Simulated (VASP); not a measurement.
A run of VASP 6.6.1 is set up as follows.

INCAR

```
SYSTEM = InAs
PREC = Accurate
ENCUT = 500
EDIFF = 1E-6
ISMEAR = 0
SIGMA = 0.1
LREAL = .FALSE.
LASPH = .TRUE.
NELM = 120
ALGO = Normal
ISIF = 2
LWAVE = .FALSE.
LCHARG = .FALSE.
GGA = PS
NBANDS = 16
GGA_COMPAT = .FALSE.
```

Contents of KPOINTS:

```
Automatic mesh
0
G
  10 10 10
  0 0 0
```

POSCAR

```
InAs
1.0
    0.0258493634      3.0393019017      3.0134525383
    3.0393019017      0.0258493634      3.0134525383
    3.0651512650      3.0651512650     -0.0000000001
In As
1 1
Direct
    0.0015077636      0.0015077636     -0.0015077636
    0.2484922364      0.2484922364      0.2515077636
```

Potentials or basis: VASP PAW PBE potentials, release 64 (In_d, As).

Launch:

```console
$ cat potpaw_PBE.64/In_d/POTCAR potpaw_PBE.64/As/POTCAR > POTCAR
$ mpirun -np 1 vasp_std > vasp.out
```

Estimate the band gap on the k mesh.

0.02 eV.

Predict the pressure.

0.8 GPa.

Stress tensor (GPa, compression positive):
```
 0.73 -0.60  0.00
-0.60  0.73  0.00
 0.00  0.00  1.01
```

Caveat: the cell differs from its parent crystal (strained cell); the smearing spreads over this small gap; semilocal functionals underestimate gaps, and a narrow one can read as zero; the PAW data sets were made with another functional, which shifts forces and pressure a little; spin-orbit coupling is left out, which moves the levels of the heavy elements.

Run time: the PBEsol single point behind this (2 atoms in its input) needed 2.4 min (wall time) on one MPI rank of Intel Xeon 8259CL. The host was shared with other jobs.
